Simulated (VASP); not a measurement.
**BaO: electric field gradients with LDA**

Crystal: BaO.

```
Ba O
1.0
     0.00000    2.71283    2.71283
     2.71283    0.00000    2.71283
     2.71283    2.71283    0.00000
Ba O
1 1
Direct
  0.00000 0.00000 0.00000
  0.50000 0.50000 0.50000
```

This cell differs from its parent crystal: volume scaled by 0.96.

```yaml
Program: VASP 6.6.1
Task: electric field gradients
Functional: LDA
Potentials_or_basis: VASP PAW LDA potentials, release 64 (Ba_sv, O)
Cutoff: 520 eV
k_mesh: 8 × 8 × 8
Occupations: fermi-dirac, width 0.02 eV
Spin: no spin polarisation
Dipole_correction: no
Further_INCAR_settings: ALGO = Normal; EDIFF = 1e-08; NBANDS = 15
```

```json
{
  "Pressure": "2.7 GPa",
  "Band gap on the k mesh": "1.58 eV, direct"
}
```

Levels at points of the mesh, in eV from the valence-band top:
```
           k point  band 5  band 6  band 7  band 8  band 9  band 10  band 11  band 12
(0.00, 0.00, 0.00)  -10.17   -0.54   -0.54   -0.54    3.58     4.54     4.54     4.54
(0.50, 0.00, 0.00)  -10.31   -2.35   -1.83   -1.83    4.86     7.29     7.29     8.27
(0.50, 0.50, 0.00)  -10.90   -0.27   -0.27    0.00    1.58     6.18     9.18     9.53
```

Wall time 43 s on 1 thread of Intel Xeon 8259CL, on a shared host, peak memory 0.16 GiB.

Caveat: without QUAD_EFG the Cq values of the log hold for a quadrupole moment of 1 mb, not for the nuclei; spin-orbit coupling is left out, which moves the levels of the heavy elements. A k mesh can miss the band edges.
